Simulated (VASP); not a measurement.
# Ni (Fm-3m) in VASP: a series of runs

Runs on Ni. Level: PBE. Tasks: single point.

Everything below comes from runs of VASP 6.6.1. Logs are shortened: lines on timing, memory, paths and dates and some standing lists are left out, and cuts for length are marked.

**1. The cell of the first run**

Symmetry: Fm-3m, No. 225, cubic system. Conventional cell: a = 3.544 Å, b = 3.544 Å, c = 3.544 Å, α = 90.00°, β = 90.00°, γ = 90.00°. Within 3.3 Å of Ni (site symmetry m-3m) lie 12 Ni at 2.51 Å.

**2. Single point, PBE, collinear spin, ferromagnetic start**

Input file INCAR:

```
ALGO = Normal
EDIFF = 1E-6
ENCUT = 600
GGA = PE
GGA_COMPAT = False
ISIF = 2
ISMEAR = -1
ISPIN = 2
LASPH = True
LCHARG = True
LELF = True
LMAXMIX = 4
LORBIT = 11
LREAL = False
LVHAR = True
LWAVE = False
MAGMOM = 2
NBANDS = 15
NELM = 200
PREC = Accurate
SIGMA = 0.1
```

Input file KPOINTS:

```
k-points
0
Gamma
  14 14 14
```

Input file POSCAR:

```
Ni
1.0
    0.0000000000      1.7721000000      1.7721000000
    1.7721000000      0.0000000000      1.7721000000
    1.7721000000      1.7721000000      0.0000000000
Ni
1
Direct
    0.0000000000      0.0000000000      0.0000000000
```

Potentials or basis: VASP PAW PBE potentials, release 64 (Ni).

Started as:

```console
> cat potpaw_PBE.64/Ni/POTCAR > POTCAR
> mpirun -np 1 vasp_std > vasp.out
```

OUTCAR:

```text
EDIFF = 1E-6
   ENCUT = 600
   GGA = PE
   ISIF = 2
   ISMEAR = -1
   ISPIN = 2
   LASPH = True
   LORBIT = 11
   LREAL = False
   NELM = 200
   PREC = Accurate

 ion  position               nearest neighbor table
   1  0.000  0.000  0.000-

  LATTYP: Found a face centered cubic cell.
 ALAT       =     3.5442000000

  Lattice vectors:

 A1 = (   0.0000000000,   1.7721000000,   1.7721000000)
 A2 = (   1.7721000000,   0.0000000000,   1.7721000000)
 A3 = (   1.7721000000,   1.7721000000,   0.0000000000)

Analysis of symmetry for initial positions (statically):
=====================================================================
 Subroutine PRICEL returns:
 Original cell was already a primitive cell.

 Routine SETGRP: Setting up the symmetry group for a
 face centered cubic supercell.

 Subroutine GETGRP returns: Found 48 space group operations
 (whereof 48 operations were pure point group operations)
 out of a pool of 48 trial point group operations.

The static configuration has the point symmetry O_h .

Analysis of symmetry for dynamics (positions and initial velocities):
=====================================================================
 Subroutine PRICEL returns:
 Original cell was already a primitive cell.

 Routine SETGRP: Setting up the symmetry group for a
 face centered cubic supercell.

 Subroutine GETGRP returns: Found 48 space group operations
 (whereof 48 operations were pure point group operations)
 out of a pool of 48 trial point group operations.

The dynamic configuration has the point symmetry O_h .

Analysis of structural, dynamic, and magnetic symmetry:
=====================================================================
 Subroutine PRICEL returns:
 Original cell was already a primitive cell.

 Routine SETGRP: Setting up the symmetry group for a
 face centered cubic supercell.

 Subroutine GETGRP returns: Found 48 space group operations
 (whereof 48 operations were pure point group operations)
 out of a pool of 48 trial point group operations.

The overall configuration has the point symmetry O_h .

 Subroutine INISYM returns: Found 48 space group operations
 (whereof 48 operations are pure point group operations),
 and found     1 'primitive' translations

----------------------------------------------------------------------------------------

                                     Primitive cell

  volume of cell :      11.1300

  direct lattice vectors                    reciprocal lattice vectors
     0.000000000  1.772100000  1.772100000    -0.282151120  0.282151120  0.282151120
     1.772100000  0.000000000  1.772100000     0.282151120 -0.282151120  0.282151120
     1.772100000  1.772100000  0.000000000     0.282151120  0.282151120 -0.282151120

  length of vectors
     2.506127854  2.506127854  2.506127854     0.488700075  0.488700075  0.488700075

  position of ions in fractional coordinates (direct lattice)
     0.000000000  0.000000000  0.000000000

  ion indices of the primitive-cell ions
   primitive index   ion index
                 1           1

----------------------------------------------------------------------------------------

 KPOINTS: k-points

Automatic generation of k-mesh.
 Grid dimensions read from file:
 generate k-points for:   14   14   14

 Generating k-lattice:

  Cartesian coordinates                     Fractional coordinates (reciprocal lattice)
    -0.020153651  0.020153651  0.020153651     0.071428571  0.000000000  0.000000000
     0.020153651 -0.020153651  0.020153651     0.000000000  0.071428571  0.000000000
     0.020153651  0.020153651 -0.020153651     0.000000000  0.000000000  0.071428571

  Length of vectors
     0.034907148  0.034907148  0.034907148

  Shift w.r.t. Gamma in fractional coordinates (k-lattice)
     0.000000000  0.000000000  0.000000000

 Subroutine IBZKPT returns following result:
 ===========================================

 Found    104 irreducible k-points:

 Following reciprocal coordinates:
            Coordinates               Weight
  0.000000  0.000000  0.000000      1.000000
  0.071429  0.000000  0.000000      8.000000
  0.142857  0.000000  0.000000      8.000000
  0.214286  0.000000  0.000000      8.000000
  0.285714  0.000000  0.000000      8.000000
  0.357143  0.000000  0.000000      8.000000
[... 16 lines left out ...]
  0.214286  0.142857  0.000000     24.000000
  0.285714  0.142857  0.000000     24.000000
 [... further k-points ...]
   k-points           NKPTS =    104   k-points in BZ     NKDIM =    104   number of bands    NBANDS=     15
   number of dos      NEDOS =    301   number of ions     NIONS =      1
   total plane-waves  NPLWV =   8000
   dimension x,y,z NGX =    20 NGY =   20 NGZ =   20
   dimension x,y,z NGXF=    40 NGYF=   40 NGZF=   40
   ions per type =               1
   NGX,Y,Z   is equivalent  to a cutoff of  13.27, 13.27, 13.27 a.u.
   NGXF,Y,Z  is equivalent  to a cutoff of  26.53, 26.53, 26.53 a.u.
 SYSTEM =  unknown system
   PREC   = accura    normal or accurate (medium, high low for compatibility)
   ISTART =      0    job   : 0-new  1-cont  2-samecut
   ICHARG =      2    charge: 1-file 2-atom 10-const
   ISPIN  =      2    spin polarized calculation?
   LNONCOLLINEAR =      F non collinear calculations
   LSORBIT =      F    spin-orbit coupling
   LASPH  =      T    aspherical Exc in radial PAW
   ENCUT  =  600.0 eV  44.10 Ry    6.64 a.u.   5.01  5.01  5.01*2*pi/ulx,y,z
   NELM   =    200;   NELMIN=  2; NELMDL= -5     # of ELM steps
   EDIFF  = 0.1E-05   stopping-criterion for ELM
   LREAL  =      F    real-space projection
   EDIFFG = 0.1E-04   stopping-criterion for IOM
   NSW    =      0    number of steps for IOM
   IBRION =     -1    ionic relax: 0-MD 1-quasi-New 2-CG
   NFREE  =      0    steps in history (QN), initial steepest desc. (CG)
   ISIF   =      2    stress and relaxation
   ISYM   =      2    0-nonsym 1-usesym 2-fastsym
   POTIM  = 0.5000    time-step for ionic-motion
   TEBEG  =    0.0;   TEEND  =   0.0 temperature during run
   PSTRESS=    0.0 pullay stress
   NELECT =      10.0000    total number of electrons
   NUPDOWN=      -1.0000    fix difference up-down
   EMIN   =  10.00;   EMAX   =-10.00  energy-range for DOS
   EFERMI =   0.00;   METHOD = LEGACY
   ISMEAR =    -1;   SIGMA  =   0.10  broadening in eV -4-tet -1-fermi 0-gaus
   EFERMI_NEDOS =   21; number of points for ismear=-14 and -15
   IALGO  =     38    algorithm
   IMIX   =      4    mixing-type and parameters
     AMIX     =   0.40;   BMIX     =  1.00
     AMIX_MAG =   1.60;   BMIX_MAG =  1.00
  volume/ion in A,a.u.               =      11.13        75.11
  Fermi-wavevector in a.u.,A,eV,Ry     =   1.579707  2.985214 33.952998  2.495475
  Thomas-Fermi vector in A             =   2.680046
   LORBIT       =     11    0 simple, 1 ext, 2 COOP (PROOUT), +10 PAW based schemes
   GGA     = PE    functional components
   LHFCALC =     F    Hartree Fock is set to
   AEXX    =    0.0000 exact exchange contribution
   IVDW    =     0    specifies the selected vdW correction
   LEPSILON=     F    determine dielectric tensor
   LRPA    =     F    only Hartree local field effects (RPA)
 spin polarized calculation
  energy-cutoff  :      600.00
  volume of cell :       11.13
 maximum number of plane-waves:       388
   NGX =  9   NGY =  9   NGZ =  9

 number of electron      10.0000009 magnetization       0.6073495

 Free energy of the ion-electron system (eV)
  ---------------------------------------------------
  ext. energy  EPLUGINS =         0.00000000
  ---------------------------------------------------
  free energy    TOTEN  =        -5.49418561 eV

  energy without entropy =       -5.43648738  energy(sigma->0) =       -5.46533650

 E-fermi :   9.0440     XC(G=0): -13.1217

 val. band max:        9.0420650330   @ k =   0.5000   0.4286   0.0000
 cond. band min:       9.0459735432   @ k =  -0.3571   0.2143   0.0714
 fundamental gap:      0.0039085102
 Fermi energy:         9.0439615513

 spin component 1

 k-point     1 :       0.0000    0.0000    0.0000
  band No.  band energies     occupation
      1       0.2063      1.00000
      2       6.7016      1.00000
      3       6.7016      1.00000
      4       6.7016      1.00000
      5       7.8254      0.99999
      6       7.8254      0.99999
      7      32.5901      0.00000
      8      36.2703      0.00000
      9      36.2703      0.00000
     10      36.2703      0.00000
     11      39.1449      0.00000
     12      39.1449      0.00000
     13      39.1449      0.00000
     14      42.1548      0.00000
     15      48.2066      0.00000
[... 397 lines left out ...]
 k-point    24 :       0.2857    0.1429    0.0000
  band No.  band energies     occupation
      1       2.8174      1.00000
      2       6.0673      1.00000
      3       6.9343      1.00000
      4       7.1829      1.00000
      5       7.7899      1.00000
      6       8.1452      0.99988
      7      24.3418      0.00000
      8      29.7718      0.00000
      9      30.5927      0.00000
     10      33.1336      0.00000
     11      38.0389      0.00000
     12      42.1661      0.00000
     13      44.0994      0.00000
     14      46.1831      0.00000
     15      50.5060      0.00000

 [... further k-points ...]

 spin component 2

 k-point     1 :       0.0000    0.0000    0.0000
  band No.  band energies     occupation
      1       0.1684      1.00000
      2       7.4227      1.00000
      3       7.4227      1.00000
      4       7.4227      1.00000
      5       8.4088      0.99826
      6       8.4088      0.99826
      7      32.4229      0.00000
      8      36.2557      0.00000
      9      36.2557      0.00000
     10      36.2557      0.00000
     11      39.2349      0.00000
     12      39.2349      0.00000
     13      39.2349      0.00000
     14      42.0260      0.00000
     15      48.3833      0.00000
[... 397 lines left out ...]
 k-point    24 :       0.2857    0.1429    0.0000
  band No.  band energies     occupation
      1       2.8086      1.00000
      2       6.7122      1.00000
      3       7.5433      1.00000
      4       7.8783      0.99999
      5       8.4469      0.99745
      6       8.7857      0.92974
      7      24.4519      0.00000
      8      29.8489      0.00000
      9      30.5506      0.00000
     10      33.1943      0.00000
     11      38.1495      0.00000
     12      42.1241      0.00000
     13      44.0695      0.00000
     14      46.1856      0.00000
     15      50.5955      0.00000

 [... further k-points ...]
[... 5 lines left out ...]
  --------------------------------------------------------------------------------------
  -------------------------------------------------------------------------------------
  Total       -0.2607717     -0.2607717     -0.2607717      0.0000000     -0.0000000      0.0000000
  in kB      -37.5384563    -37.5384563    -37.5384563      0.0000000     -0.0000000      0.0000000
  external PRESSURE =     -37.5384563 kB  Pullay stress =       0.0000000 kB

 VOLUME and BASIS-vectors are now :
 -----------------------------------------------------------------------------
  energy-cutoff  :      600.00
  volume of cell :       11.13
      direct lattice vectors                 reciprocal lattice vectors
     0.000000000  1.772100000  1.772100000    -0.282151120  0.282151120  0.282151120
     1.772100000  0.000000000  1.772100000     0.282151120 -0.282151120  0.282151120
     1.772100000  1.772100000  0.000000000     0.282151120  0.282151120 -0.282151120

 POSITION                                       TOTAL-FORCE (eV/Angst)
 -----------------------------------------------------------------------------------
      0.00000      0.00000      0.00000        -0.000000     -0.000000     -0.000000
 -----------------------------------------------------------------------------------
    total drift:                                0.000000      0.000000      0.000000

  FREE ENERGIE OF THE ION-ELECTRON SYSTEM (eV)
  ---------------------------------------------------
  free  energy   TOTEN  =        -5.4941856107 eV

  energy  without entropy=       -5.4364873822  energy(sigma->0) =       -5.46533650

 total charge

# of ion       s       p       d       tot
------------------------------------------
    1        0.488   0.478   8.305   9.271

 magnetization (x)

# of ion       s       p       d       tot
------------------------------------------
    1       -0.007  -0.025   0.651   0.620
```

It took 46 s on 1 thread of Intel Xeon 8481C, shared host; peak memory 0.15 GiB.

What came out:

- Free energy: -5.4942 eV
- Pressure: -3.8 GPa
- Net moment: 0.61 μB per cell
- Site moments: Ni +0.62 μB
- Valence electrons inside the program's atomic spheres: Ni 9.27

Caveat: the cell stands under tension.

**3. Single point, PBE, collinear spin, ferromagnetic start**

Input file INCAR:

```
SYSTEM = Ni
ALGO = Normal
EDIFF = 1E-6
ENCUT = 600
GGA = PE
GGA_COMPAT = .False.
ISIF = 2
ISMEAR = -1
ISPIN = 2
LASPH = .True.
LCHARG = .False.
LMAXMIX = 4
LORBIT = 11
LREAL = .False.
LWAVE = .False.
MAGMOM = 2
NBANDS = 15
NELM = 200
PREC = Accurate
SIGMA = 0.01
```

Input file KPOINTS:

```
k-points
0
Gamma
  14 14 14
  0 0 0
```

POSCAR is that of step 2.

Potentials or basis: VASP PAW PBE potentials, release 64 (Ni).

Started as:

```console
> cat potpaw_PBE.64/Ni/POTCAR > POTCAR
> mpirun -np 1 vasp_std > vasp.out
```

It took 36 s on 1 thread of Intel Xeon (Emerald Rapids), shared host; peak memory 0.15 GiB.

It converged, with:

```
Free energy                                           : -5.4631 eV
Pressure                                              : -4.6 GPa
Net moment                                            : 0.59 μB per cell
Site moments                                          : Ni +0.60 μB
Valence electrons inside the program's atomic spheres : Ni 9.27
```

Levels at points of the mesh, in eV from the Fermi level:
Spin up:
```csv
k point,band 1,band 2,band 3,band 4,band 5,band 6,band 7,band 8,band 9,band 10
"(0.00, 0.00, 0.00)",-8.85,-2.36,-2.36,-2.36,-1.22,-1.22,23.53,27.21,27.21,27.21
"(0.50, 0.00, 0.00)",-4.71,-2.34,-2.34,-0.59,-0.59,-0.25,5.51,22.03,24.28,24.28
"(0.50, 0.50, 0.00)",-4.50,-4.07,-0.54,-0.47,-0.47,2.44,9.02,14.61,14.61,19.45
```
Spin down:
| k point | band 1 | band 2 | band 3 | band 4 | band 5 | band 6 | band 7 | band 8 | band 9 | band 10 |
| --- | --- | --- | --- | --- | --- | --- | --- | --- | --- | --- |
| (0.00, 0.00, 0.00) | -8.90 | -1.65 | -1.65 | -1.65 | -0.68 | -0.68 | 23.35 | 27.18 | 27.18 | 27.18 |
| (0.50, 0.00, 0.00) | -4.30 | -1.76 | -1.76 | -0.33 | 0.12 | 0.12 | 5.90 | 21.87 | 24.35 | 24.35 |
| (0.50, 0.50, 0.00) | -4.19 | -3.48 | 0.03 | 0.35 | 0.35 | 2.38 | 9.24 | 14.61 | 14.61 | 19.59 |

Caveat: the cell stands under tension.
